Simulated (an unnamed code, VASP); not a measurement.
## ZrGa3: VASP beside the unnamed code

INCAR

```
SYSTEM = ZrGa3
  ALGO = Normal
  EDIFF = 1E-8
  ENCUT = 520
  ISIF = 2
  ISMEAR = -1
  LASPH = .TRUE.
  LCHARG = .FALSE.
  LEFG = .TRUE.
  LREAL = .FALSE.
  LWAVE = .FALSE.
  NBANDS = 34
  NELM = 100
  PREC = Accurate
  SIGMA = 0.03
```

File KPOINTS:

```
k-points
0
G
  12 12 12
  0 0 0
```

File POSCAR:

```
ZrGa3
1.0
   -1.9855000000      1.9855000000      4.4517900000
    1.9855000000     -1.9855000000      4.4517900000
    1.9855000000      1.9855000000     -4.4517900000
Zr Ga
1 3
Direct
    0.0000000000      0.0000000000      0.0000000000
    0.5000000000      0.5000000000      0.0000000000
    0.7500000000      0.2500000000      0.5000000000
    0.2500000000      0.7500000000      0.5000000000
```

Input for the unnamed code:

```yaml
crystal:
  lattice:
    - [-1.9855, 1.9855, 4.45179]
    - [1.9855, -1.9855, 4.45179]
    - [1.9855, 1.9855, -4.45179]
  atoms:
    - { symbol: Zr, position: [0.0, 0.0, 0.0] }
    - { symbol: Ga, position: [0.5, 0.5, 0.0] }
    - { symbol: Ga, position: [0.75, 0.25, 0.5] }
    - { symbol: Ga, position: [0.25, 0.75, 0.5] }
kpoints:
  mp_grid: { grid: [12, 12, 12] }
scf:
  occupations: { method: fermi_dirac, width: 0.03 }
hamiltonian:
  xc: lda
  pseudopotentials: { kind: all_electron, datasets: crystal }
output:
  forces: true
  stress: true
  eigenvalues: true
  efg: { contact_densities: true }
```

Change from the starting cell: zz strain of +2 %, crystal datasets.

Alike in both runs: task electric field gradients; functional LDA; k mesh 12 × 12 × 12; occupations fermi-dirac, width 0.03 eV; no spin polarisation.

```csv
,VASP,unnamed code
version,VASP 6.6.1,unnamed code
potentials or method,"VASP PAW LDA potentials, release 64 (Zr_sv, Ga_d), cutoff 520 eV","all-electron PAW with datasets made for the crystal, scalar-relativistic"
```

|  | VASP | unnamed code | unnamed code less VASP |
| --- | --- | --- | --- |
| pressure (GPa) | -6.9 | -7.1 | -0.21 |
| traceless stress, the component that is largest in VASP (GPa) | 4.43 | 4.46 | +0.024 |
| size of Vzz on the site where it differs most (V/Å²) | 99.7 | 101.8 | +2.14 |

LDA's correlation is that of Perdew and Zunger in VASP and of Perdew and Wang (1992) in the unnamed code. The unnamed code ran all-electron here, and VASP with PAW potentials.

Run times:

|  | VASP | unnamed code |
| --- | --- | --- |
| wall time | not given | 35 s |
| run on | 1 core | 1 thread |
| processor | Intel Xeon Platinum 8259CL (Skylake/Cascade Lake) | Intel Xeon 6975P-C (Granite Rapids) |
| launch command | `mpirun -np 1 vasp_std > vasp.out` | `dft run input.yaml --threads 1 --pin off --max-ram 4096MiB --backend cpu --events-out ev --progress --plain --runs-dir out` |

Each run was timed once on a host shared with other jobs, which can slow it. A run may also have computed things that aren't shown. The unnamed code was a development build.
